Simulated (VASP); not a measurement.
Wanted: the native input for a VASP 6.6.1 run.

- Task: single point
- Functional: PBE
- Potentials or basis: VASP PAW PBE potentials, release 64 (Si, Sn_d, Se)
- Cutoff: 520 eV
- k mesh: 8 × 8 × 8
- Occupations: gaussian, width 0.1 eV
- Spin: no spin polarisation
- Dipole correction: no
- k mesh for the DOS: 12 × 12 × 12
- Occupations for the DOS: tetrahedron
- Further INCAR settings: ALGO = Normal; EDIFF = 1e-06

Si2SnSe6:

```
Si Sn Se
1.0
     0.00000    4.88241    4.88241
     4.88241    0.00000    4.88241
     4.88241    4.88241    0.00000
Si Sn Se
2 1 6
Direct
  0.75000 0.75000 0.75000
  0.25000 0.25000 0.25000
  0.00000 0.00000 0.00000
  0.50000 0.00000 0.00000
  0.00000 0.50000 0.50000
  0.00000 0.50000 0.00000
  0.50000 0.00000 0.50000
  0.00000 0.00000 0.50000
  0.50000 0.50000 0.00000
```

The input as run:

POSCAR

```
Si2SnSe6
1.0
    0.0000000000      4.8824106045      4.8824106045
    4.8824106045      0.0000000000      4.8824106045
    4.8824106045      4.8824106045      0.0000000000
Si Sn Se
2 1 6
Direct
    0.7500000000      0.7500000000      0.7500000000
    0.2500000000      0.2500000000      0.2500000000
    0.0000000000      0.0000000000      0.0000000000
    0.5000000000      0.0000000000      0.0000000000
    0.0000000000      0.5000000000      0.5000000000
    0.0000000000      0.5000000000      0.0000000000
    0.5000000000      0.0000000000      0.5000000000
    0.0000000000      0.0000000000      0.5000000000
    0.5000000000      0.5000000000      0.0000000000
```

INCAR.step1

```
ALGO     = Normal         # electronic algorithm
EDIFF    = 1E-6           # SCF threshold, eV
ENCUT    = 520            # plane-wave cutoff, eV
GGA      = PE             # functional
ISIF     = 2              # what is computed and relaxed
ISMEAR   = 0              # smearing method
LASPH    = True           # aspherical terms in the spheres
LCHARG   = True           # write CHGCAR
LREAL    = False          # projectors in reciprocal space
LWAVE    = False          # write WAVECAR
NBANDS   = 39             # bands
NELM     = 100            # most SCF steps
PREC     = Accurate       # precision mode
SIGMA    = 0.1            # smearing width, eV
```

KPOINTS.step1

```
k-points
0
Gamma
  8 8 8
```

INCAR.step2

```
ALGO     = Normal         # electronic algorithm
EDIFF    = 1E-6           # SCF threshold, eV
ENCUT    = 520            # plane-wave cutoff, eV
GGA      = PE             # functional
ICHARG   = 11             # starting density
ISIF     = 2              # what is computed and relaxed
ISMEAR   = -5             # smearing method
LASPH    = True           # aspherical terms in the spheres
LCHARG   = False          # write CHGCAR
LORBIT   = 11             # projections on sites
LREAL    = False          # projectors in reciprocal space
LWAVE    = False          # write WAVECAR
NEDOS    = 2001           # points of the DOS
NELM     = 100            # most SCF steps
PREC     = Accurate       # precision mode
SIGMA    = 0.1            # smearing width, eV
```

KPOINTS.step2

```
k-points
0
Gamma
  12 12 12
```

Potentials or basis: VASP PAW PBE potentials, release 64 (Si, Sn_d, Se).

The run is started by

```sh
$ cat potpaw_PBE.64/Si/POTCAR potpaw_PBE.64/Sn_d/POTCAR potpaw_PBE.64/Se/POTCAR > POTCAR
$ cp INCAR.step1 INCAR
$ cp KPOINTS.step1 KPOINTS
$ mpirun -np 1 vasp_std > vasp.out
$ cp INCAR.step2 INCAR
$ cp KPOINTS.step2 KPOINTS
$ mpirun -np 1 vasp_std > vasp.out
```

Results of the run:

| Property | Result |
| --- | --- |
| Valence electrons inside the program's atomic spheres | Si 1.49; Sn 11.84; Se 3.79 |

Run time: 12 min on 1 thread of Intel(R) Xeon(R) 6975P-C (Granite Rapids) (shared host), peak memory 0.71 GiB.
